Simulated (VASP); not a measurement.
**Be: relaxation of cell and atoms with PBE**

Be:

```
Be
1.0
     2.02584    0.00000    0.00000
     0.00000    2.02584    0.00000
     0.00000    0.00000    2.61246
Be
1
Direct
  0.00000 0.00000 0.00000
```

The cell was generated, and may not be a known phase.

```
Program                : VASP 6.6.1
Task                   : relaxation of cell and atoms
Functional             : PBE
Potentials or basis    : VASP PAW PBE potentials, release 64 (Be)
Cutoff                 : 600 eV
k mesh                 : 26 × 26 × 22
Occupations            : gaussian, width 0.1 eV
Spin                   : no spin polarisation
Dipole correction      : no
Further INCAR settings : ALGO = Normal; EDIFF = 1e-06; IBRION = 2; EDIFFG = -0.01; NSW = 100; ISIF = 3
```

```json
{
 "Relaxed volume": "10.84 Å³/atom",
 "Relaxed cell": "a = 2.023 Å, b = 2.023 Å, c = 2.649 Å, α = 90.00°, β = 90.00°, γ = 90.00°",
 "Space group after relaxing (to 0.1 Å)": "P4/mmm (No. 123)",
 "Energy gained by relaxing": "0.8 meV/atom",
 "Ionic steps": "5",
 "Pressure after relaxing": "0.0 GPa",
 "Band gap on the k mesh": "zero (bands 1 and 2 overlap by 9.15 eV)"
}
```

Stress tensor (GPa, compression positive):
```
-0.06  0.00  0.00
 0.00 -0.06  0.00
 0.00  0.00  0.05
```

The path:
```tsv
step	energy change (eV)	largest force (eV/Å)	pressure (GPa)	volume (Å³)
1	0.0000	0.0000	0.10	10.72
2	-0.0005	0.0000	0.34	10.73
3	-0.0006	0.0000	0.56	10.74
4	-0.0007	0.0000	0.15	10.81
5	-0.0008	0.0000	-0.02	10.84
```

Final structure:
```cif
data_structure
_symmetry_space_group_name_H-M 'P 1'
_symmetry_Int_Tables_number 1
_cell_length_a 2.0232
_cell_length_b 2.0232
_cell_length_c 2.6495
_cell_angle_alpha 90.000
_cell_angle_beta 90.000
_cell_angle_gamma 90.000
_cell_volume 10.84
loop_
_atom_site_label
_atom_site_type_symbol
_atom_site_fract_x
_atom_site_fract_y
_atom_site_fract_z
_atom_site_occupancy
Be1 Be 0.00000 0.00000 0.00000 1
```

Levels at points of the mesh, in eV from the Fermi level:
| k point | band 1 | band 2 | band 3 | band 4 | band 5 |
| --- | --- | --- | --- | --- | --- |
| (0.00, 0.00, 0.00) | -9.13 | 5.98 | 12.43 | 17.60 | 17.60 |
| (0.50, 0.00, 0.00) | -3.81 | 0.37 | 11.67 | 18.75 | 19.76 |
| (0.50, 0.50, 0.00) | 2.58 | 2.58 | 8.73 | 10.97 | 16.52 |
| (0.00, 0.00, 0.50) | -4.86 | -4.67 | 18.89 | 18.89 | 26.33 |
| (0.50, 0.00, 0.50) | -1.42 | 2.32 | 5.66 | 6.54 | 22.85 |
| (0.50, 0.50, 0.50) | 4.48 | 4.48 | 8.80 | 12.10 | 14.70 |

Run time: 69 s on 1 thread of AMD EPYC 7R13 Processor (Zen 3), with other jobs on the host, peak memory 0.16 GiB.
